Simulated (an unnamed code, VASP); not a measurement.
## TaSi2 in VASP and in the unnamed code

```
Ta Si
1.0
     4.76086    0.00000    0.00000
    -2.38043    4.12303    0.00000
     0.00000    0.00000    6.55578
Ta Si
3 6
Direct
  0.50000 0.00000 0.50000
  0.50000 0.50000 0.83510
  0.00000 0.50000 0.16490
  0.14714 0.29428 0.50000
  0.83369 0.16436 0.83664
  0.66934 0.83564 0.16336
  0.85286 0.70572 0.50000
  0.16631 0.83564 0.83664
  0.33066 0.16436 0.16336
```

Change from the starting cell: mode 16 (300.4 1/cm) frozen in, largest displacement -0.100 Å.

Alike in both runs: task single point; functional PBEsol; k mesh 12 × 12 × 6; occupations gaussian, width 0.15 eV; no spin polarisation.

```csv
,VASP,unnamed code
version,VASP 6.6.1,unnamed code
potentials or method,"VASP PAW PBE potentials, release 64 (Ta_pv, Si)","scalar-relativistic, plane waves, PAW"
plane-wave cutoff (eV),520,420
valence electrons in the cell,57,63
```

```csv
,VASP,unnamed code,unnamed code less VASP
gap on the k mesh at the Fermi level (eV),none,none,-
pressure (GPa),1.0,0.7,-0.32
"traceless stress, the component that is largest in VASP (GPa)",1.27,1.30,+0.034
rms of the force components (eV/Å),0.419,0.417,-0.0024
```

VASP's potentials were made for PBE, not for PBEsol. Atom by atom the forces differ by 0.003 eV/Å (rms over components). A gap of «none» marks a metal or a gap that the smearing closes. With one functional, cell and mesh, what is left measures potentials, basis and numerics. VASP's potentials hold 57 valence electrons a cell and the unnamed code's 63, so a difference there can come from the potentials and not from the codes.

Spin-orbit coupling is off throughout.

Cost of the runs:

|  | VASP | unnamed code |
| --- | --- | --- |
| wall time | not given | 19 s |
| run on | 1 core | 2 threads |
| processor | Intel Xeon Platinum 8259CL (Skylake/Cascade Lake) | Intel Xeon 6975P-C (Granite Rapids) |
| launch command | `mpirun -np 1 vasp_std > vasp.out` | `dft run input.yaml --threads 2 --pin off --max-ram 5120MiB --backend cpu --events-out ev --progress --plain --runs-dir out` |

Each time is that of a single run on a shared host, so it is rough. A run may also have computed things that aren't shown. The unnamed code was a development build. These times show the scale of the cost.
